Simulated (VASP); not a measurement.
Wanted: the native input for a VASP 6.6.1 run.

```
Task                   : single point
Functional             : PBEsol
Dispersion             : D3(BJ)
Potentials or basis    : VASP PAW PBE potentials, release 64 (Te, W_sv, Se)
Cutoff                 : 400 eV
k mesh                 : 12 × 12 × 1
Occupations            : gaussian, width 0.04 eV
Spin                   : no spin polarisation
Dipole correction      : yes
Further INCAR settings : ALGO = Normal; EDIFF = 1e-06; NBANDS = 35; NELMDL = -8
```

The structure of Te3W2Se (an interface model) lies in POSCAR:

```
Te3W2Se
1.0
    3.4500125754      0.0000000000      0.0000000000
   -1.7250062877      2.9877985336      0.0000000000
    0.0000000000      0.0000000000     25.3200000000
Te W Se
3 2 1
Direct
    0.6666666667      0.3333333333      0.3023061857
    0.6666666667      0.3333333333      0.4462453670
    0.3333333333      0.6666666667      0.6971145892
    0.3333333333      0.6666666667      0.3742449946
    0.6666666667      0.3333333333      0.6248001804
    0.3333333333      0.6666666667      0.5620027430
```

The input as run:

INCAR

```
SYSTEM = Te3W2Se
  PREC = Accurate
  ENCUT = 400
  EDIFF = 1E-6
  ISMEAR = 0
  SIGMA = 0.04
  LREAL = .FALSE.
  LASPH = .TRUE.
  NELM = 120
  ALGO = Normal
  ISIF = 2
  LWAVE = .FALSE.
  LCHARG = .FALSE.
  LDIPOL = .TRUE.
  IDIPOL = 3
  DIPOL = 0.5 0.5 0.501
  GGA = PS
  IVDW = 12
  NBANDS = 35
  GGA_COMPAT = .FALSE.
  NELMDL = -8
```

KPOINTS

```
Automatic mesh
0
G
  12 12 1
  0 0 0
```

Potentials or basis: VASP PAW PBE potentials, release 64 (Te, W_sv, Se).

Command:

```bash
$ cat potpaw_PBE.64/Te/POTCAR potpaw_PBE.64/W_sv/POTCAR potpaw_PBE.64/Se/POTCAR > POTCAR
$ mpirun -np 1 vasp_std > vasp.out
```

It gave:

```
Largest force              : 0.052 eV/Å
Band gap on the k mesh     : 0.41 eV (least direct gap 0.68 eV)
Dispersion energy per atom : -0.430 eV
```

Caveat: the PAW data sets were made with another functional, which shifts forces and pressure a little; spin-orbit coupling is left out, which moves the levels of the heavy elements.

Run time: 5.1 min on 1 thread of Intel(R) Xeon(R) Processor (Emerald Rapids), with other jobs on the host, peak memory 0.36 GiB.
